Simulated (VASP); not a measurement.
# Al3Cu (P1) in VASP: further runs

Runs on Al3Cu. Level: r2SCAN. Tasks: single point.

Program: VASP 6.6.1. These are calculated values, not measurements. Logs are shortened: lines on timing, memory, paths and dates and some standing lists are left out, and cuts for length are marked.

**1. The cell of the first run**

The typed cell holds 4 atoms: a = 2.756 Å, b = 2.828 Å, c = 7.588 Å, α = 89.81°, β = 89.50°, γ = 89.72°.

**2. Single point, r2SCAN**

POSCAR reads:

```
Al3Cu
1.0
    2.7556511709      0.0068593713      0.0121407218
    0.0068593713      2.8282971855      0.0047033599
    0.0328311123      0.0127188925      7.5882174053
Al Cu
3 1
Direct
   -0.0228853893     -0.0222252180      0.4968470408
    0.4830251217      0.4898903899      0.2382610015
    0.4760903076      0.5384974517      0.7670720734
    0.0095014776      0.0128975920      0.0065834851
```

INCAR.step1 reads:

```
SYSTEM = Al3Cu
PREC     = Accurate       ! precision mode
ENCUT    = 520            ! plane-wave cutoff, eV
ISMEAR   = 0              ! smearing method
SIGMA    = 0.1            ! smearing width, eV
LREAL    = .False.        ! projectors in reciprocal space
LASPH    = .True.         ! aspherical terms in the spheres
NELM     = 60             ! most SCF steps
NBANDS   = 18             ! bands
GGA      = PE             ! functional
ALGO     = Normal         ! electronic algorithm
EDIFF    = 1E-4           ! SCF threshold, eV
LWAVE    = .True.         ! write WAVECAR
LCHARG   = .False.        ! write CHGCAR
```

INCAR.step2 reads:

```
SYSTEM = Al3Cu
PREC     = Accurate       ! precision mode
ENCUT    = 520            ! plane-wave cutoff, eV
EDIFF    = 1E-6           ! SCF threshold, eV
ISMEAR   = 0              ! smearing method
SIGMA    = 0.1            ! smearing width, eV
LREAL    = .False.        ! projectors in reciprocal space
LASPH    = .True.         ! aspherical terms in the spheres
NELM     = 60             ! most SCF steps
ALGO     = Normal         ! electronic algorithm
ISIF     = 2              ! what is computed and relaxed
LWAVE    = .False.        ! write WAVECAR
LCHARG   = .True.         ! write CHGCAR
METAGGA  = R2SCAN         ! meta-GGA
LMIXTAU  = .True.       
LELF     = .True.         ! ELF
LVHAR    = .True.       
NBANDS   = 18             ! bands
ISTART   = 1
```

KPOINTS reads:

```
regular mesh
0
Gamma
  1 1 1
  0 0 0
```

Potentials or basis: VASP PAW PBE potentials, release 64 (Al, Cu).

Command:

```
$ cat potpaw_PBE.64/Al/POTCAR potpaw_PBE.64/Cu/POTCAR > POTCAR
$ cp INCAR.step1 INCAR
$ mpirun -np 1 vasp_gam > vasp.out
$ cp INCAR.step2 INCAR
$ mpirun -np 1 vasp_gam > vasp.out
```

OUTCAR:

```text
SYSTEM = Al3Cu
   PREC = Accurate
   ENCUT = 520
   EDIFF = 1E-6
   ISMEAR = 0
   LREAL = .False.
   LASPH = .True.
   NELM = 60
   ISIF = 2
   METAGGA = R2SCAN
   ISTART = 1

 ion  position               nearest neighbor table
   1  0.977  0.978  0.497-   3 2.76   2 2.77   3 2.77   2 2.77   2 2.79   2 2.80   3 2.93   3 2.95

   2  0.483  0.490  0.238-   4 2.59   4 2.64   4 2.64   4 2.71   1 2.77   1 2.77   1 2.79   1 2.80

   3  0.476  0.538  0.767-   4 2.59   4 2.67   4 2.71   1 2.76   1 2.77   4 2.77   1 2.93   1 2.95

   4  0.010  0.013  0.007-   2 2.59   3 2.59   2 2.64   2 2.64   3 2.67   2 2.71   3 2.71   3 2.77

  LATTYP: Found a triclinic cell.
 ALAT       =     2.7556864524
 B/A-ratio  =     2.7536874092
 C/A-ratio  =     1.0263538552
 COS(alpha) =     0.0033495449
 COS(beta)  =     0.0049217093
 COS(gamma) =     0.0087363115

  Lattice vectors:

 A1 = (  -2.7556511709,  -0.0068593713,  -0.0121407218)
 A2 = (  -0.0328311123,  -0.0127188925,  -7.5882174053)
 A3 = (  -0.0068593713,  -2.8282971855,  -0.0047033599)

Analysis of symmetry for initial positions (statically):
=====================================================================
 Subroutine PRICEL returns:
 Original cell was already a primitive cell.

 Routine SETGRP: Setting up the symmetry group for a
 triclinic supercell.

 Subroutine GETGRP returns: Found  1 space group operations
 (whereof  1 operations were pure point group operations)
 out of a pool of  2 trial point group operations.

The static configuration has the point symmetry C_1 .

Analysis of symmetry for dynamics (positions and initial velocities):
=====================================================================
 Subroutine PRICEL returns:
 Original cell was already a primitive cell.

 Routine SETGRP: Setting up the symmetry group for a
 triclinic supercell.

 Subroutine GETGRP returns: Found  1 space group operations
 (whereof  1 operations were pure point group operations)
 out of a pool of  2 trial point group operations.

The dynamic configuration has the point symmetry C_1 .

 Subroutine INISYM returns: Found  1 space group operations
 (whereof  1 operations are pure point group operations),
 and found     1 'primitive' translations

----------------------------------------------------------------------------------------

[... 69 lines left out ...]
   LASPH  =      T    aspherical Exc in radial PAW
   ENCUT  =  520.0 eV  38.22 Ry    6.18 a.u.   5.12  5.26 14.11*2*pi/ulx,y,z
   NELM   =     60;   NELMIN=  2; NELMDL=  0     # of ELM steps
   EDIFF  = 0.1E-05   stopping-criterion for ELM
   LREAL  =      F    real-space projection
   EDIFFG = 0.1E-04   stopping-criterion for IOM
   NSW    =      0    number of steps for IOM
   IBRION =     -1    ionic relax: 0-MD 1-quasi-New 2-CG
   NFREE  =      0    steps in history (QN), initial steepest desc. (CG)
   ISIF   =      2    stress and relaxation
   ISYM   =      2    0-nonsym 1-usesym 2-fastsym
   POTIM  = 0.5000    time-step for ionic-motion
   TEBEG  =    0.0;   TEEND  =   0.0 temperature during run
   PSTRESS=    0.0 pullay stress
   NELECT =      20.0000    total number of electrons
   NUPDOWN=      -1.0000    fix difference up-down
   EMIN   =  10.00;   EMAX   =-10.00  energy-range for DOS
   EFERMI =   0.00;   METHOD = LEGACY
   ISMEAR =     0;   SIGMA  =   0.10  broadening in eV -4-tet -1-fermi 0-gaus
   EFERMI_NEDOS =   21; number of points for ismear=-14 and -15
   IALGO  =     38    algorithm
   IMIX   =      4    mixing-type and parameters
     AMIX     =   0.40;   BMIX     =  1.00
     AMIX_MAG =   1.60;   BMIX_MAG =  1.00
  volume/ion in A,a.u.               =      14.78        99.77
  Fermi-wavevector in a.u.,A,eV,Ry     =   1.140580  2.155384 17.700136  1.300923
  Thomas-Fermi vector in A             =   2.277282
   LORBIT       =      0    0 simple, 1 ext, 2 COOP (PROOUT), +10 PAW based schemes
   METAGGA = R2SCAN    functional components
   LHFCALC =     F    Hartree Fock is set to
   AEXX    =    0.0000 exact exchange contribution
   IVDW    =     0    specifies the selected vdW correction
   LEPSILON=     F    determine dielectric tensor
   LRPA    =     F    only Hartree local field effects (RPA)
 non-spin polarized calculation
 Gauss-broadening in eV      SIGMA  =   0.10
  energy-cutoff  :      520.00
  volume of cell :       59.14
 maximum number of plane-waves:       804
   NGX = 11   NGY = 11   NGZ = 29

 number of electron      20.0000010 magnetization

 Free energy of the ion-electron system (eV)
  ---------------------------------------------------
  ext. energy  EPLUGINS =         0.00000000
  ---------------------------------------------------
  free energy    TOTEN  =       -42.67390002 eV

  energy without entropy =      -42.67390002  energy(sigma->0) =      -42.67390002

 E-fermi :  10.5536     XC(G=0): -11.6086

 val. band max:       10.0439888370   @ k =   0.0000   0.0000   0.0000
 cond. band min:      13.0563850421   @ k =   0.0000   0.0000   0.0000
 fundamental gap:      3.0123962051
 Fermi energy:        10.5535793709

 k-point     1 :       0.0000    0.0000    0.0000
  band No.  band energies     occupation
      1      -4.8210      2.00000
      2      -1.5884      2.00000
      3       0.6456      2.00000
      4       6.5680      2.00000
      5       6.9549      2.00000
      6       7.9266      2.00000
[... 10 lines left out ...]
     17      17.9367      0.00000
     18      18.8159      0.00000

------------------------ aborting loop because EDIFF is reached ----------------------------------------

  FORCE on cell =-STRESS in cart. coord.  units (eV):
  Direction    XX          YY          ZZ          XY          YZ          ZX
  --------------------------------------------------------------------------------------
  -------------------------------------------------------------------------------------
  Total      -39.9702291    -40.4040127     61.6742887     -0.0236172     -0.2577387     -0.5262502
  in kB    -1082.8549044  -1094.6067685   1670.8512208     -0.6398274     -6.9825361    -14.2569276
  external PRESSURE =    -168.8701507 kB  Pullay stress =       0.0000000 kB

 VOLUME and BASIS-vectors are now :
 -----------------------------------------------------------------------------
  energy-cutoff  :      520.00
  volume of cell :       59.14
      direct lattice vectors                 reciprocal lattice vectors
     2.755651171  0.006859371  0.012140722     0.362899729 -0.000877520 -0.001568648
     0.006859371  2.828297185  0.004703360    -0.000877520  0.353572741 -0.000588840
     0.032831112  0.012718893  7.588217405    -0.000580075 -0.000217749  0.131786131

 POSITION                                       TOTAL-FORCE (eV/Angst)
 -----------------------------------------------------------------------------------
      2.71561      2.77846      3.78665        -0.017077      0.204851      0.786597
      1.34223      1.39190      1.81614         0.046687      0.010322     -7.215179
      1.34082      1.53605      5.82902         0.004259     -0.256071      6.489911
      0.02649      0.03663      0.05013        -0.033870      0.040898     -0.061330
 -----------------------------------------------------------------------------------
    total drift:                                0.003011     -0.001505     -0.002301

  FREE ENERGIE OF THE ION-ELECTRON SYSTEM (eV)
  ---------------------------------------------------
  free  energy   TOTEN  =       -42.6739000238 eV

  energy  without entropy=      -42.6739000238  energy(sigma->0) =      -42.67390002
```

OUTCAR.step1:

```text
SYSTEM = Al3Cu
   PREC = Accurate
   ENCUT = 520
   ISMEAR = 0
   LREAL = .False.
   LASPH = .True.
[... 231 lines left out ...]
      1.34223      1.39190      1.81614         0.053324      0.016523     -6.995273
      1.34082      1.53605      5.82902         0.015107     -0.241988      6.251410
      0.02649      0.03663      0.05013        -0.052600      0.039832     -0.068440
 -----------------------------------------------------------------------------------
    total drift:                                0.001559      0.000001      0.002743

  FREE ENERGIE OF THE ION-ELECTRON SYSTEM (eV)
  ---------------------------------------------------
  free  energy   TOTEN  =       -25.9541167028 eV

  energy  without entropy=      -25.9541167028  energy(sigma->0) =      -25.95411670
```

Wall time 45 s (1 thread of Intel Xeon 8259CL, shared host); peak memory 0.16 GiB.

What came out:

```
Free energy   : -42.6739 eV
Pressure      : -16.9 GPa
Largest force : 7.215 eV/Å
```

Forces on the atoms (eV/Å):
```
Al  -0.017  0.205  0.787
Al   0.047  0.010 -7.215
Al   0.004 -0.256  6.490
Cu  -0.034  0.041 -0.061
```

Stress tensor (GPa, compression positive):
```
-108.29   -0.06   -1.43
  -0.06 -109.46   -0.70
  -1.43   -0.70  167.09
```

Caveat: the k points lie up to 2.28 Å⁻¹ apart; the PAW data sets were made with another functional, which shifts forces and pressure a little.

[end of part 1 of 2]
